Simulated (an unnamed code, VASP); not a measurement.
# Two plane-wave programs on Re

Contents of INCAR:

```
ALGO = Normal
EDIFF = 1E-6
ENCUT = 600
GGA = CA
GGA_COMPAT = F
ISIF = 2
ISMEAR = 1
LASPH = T
LCHARG = F
LREAL = F
LWAVE = F
NBANDS = 14
NELM = 120
PREC = Accurate
SIGMA = 0.03
```

KPOINTS

```
k-points
0
Gamma
  13 13 7
```

Contents of POSCAR:

```
Re
1.0
    2.7391880258      0.0000000000      0.0000000000
   -1.3695940129      2.3722064161      0.0000000000
    0.0000000000      0.0000000000      4.4118668232
Re
2
Direct
    0.3333333333      0.6666666667      0.2500000000
    0.6666666667      0.3333333333      0.7500000000
```

Input for the unnamed code:

```yaml
crystal:
  lattice:
    - [2.7391880258, 0.0, 0.0]
    - [-1.3695940129, 2.3722064161, 0.0]
    - [0.0, 0.0, 4.4118668232]
  atoms:
    - { symbol: Re, position: [0.3333333333, 0.6666666667, 0.25] }
    - { symbol: Re, position: [0.6666666667, 0.3333333333, 0.75] }
hamiltonian:
  xc: lda
  pseudopotentials:
    kind: paw
    paw:
      Re: "pseudopotentials/Re.paw"
basis:
  ecutwfc: 420
  fft_grid_basis: typed
kpoints:
  mp_grid: { grid: [13, 13, 7], shift: [0, 0, 0] }
magnetization:
  spin_polarized: false
scf:
  occupations: { method: methfessel_paxton, width: 0.03 }
  lower_state_search: "off"
output:
  stress: true
```

Alike in both runs: task single point; functional LDA; k mesh 13 × 13 × 7; occupations methfessel-paxton of order 1, width 0.03 eV; no spin polarisation.

```csv
,VASP,unnamed code
version,VASP 6.6.1,unnamed code
potentials or method,"VASP PAW LDA potentials, release 64 (Re), cutoff 600 eV","plane waves (420 eV) with PAW, scalar-relativistic"
valence electrons in the cell,14,30
```

|  | VASP | unnamed code | unnamed code less VASP |
| --- | --- | --- | --- |
| pressure (GPa) | 1.3 | -0.3 | -1.66 |
| traceless stress, the component that is largest in VASP (GPa) | -0.53 | -0.58 | -0.048 |

LDA's correlation is that of Perdew and Zunger in VASP and of Perdew and Wang (1992) in the unnamed code. VASP's potentials hold 14 valence electrons a cell and the unnamed code's 30, so a difference there can come from the potentials and not from the codes.

Spin-orbit coupling is off throughout.

Cost of the runs:

|  | unnamed code | VASP |
| --- | --- | --- |
| wall time | 0.61 s | not given |
| run on | 2 threads | 1 core |
| processor | Intel Xeon 6975P-C (Granite Rapids) | Intel Xeon 6975P-C (Granite Rapids) |
| launch command | `dft run input.yaml --threads 2 --pin off --max-ram 5120MiB --backend cpu --events-out ev --progress --plain --runs-dir out` | `mpirun -np 1 vasp_std > vasp.out` |

Each run was timed once on a shared host, so it is rough. A run may also have computed things that aren't shown. The unnamed code was a development build. These times show the scale of the cost.
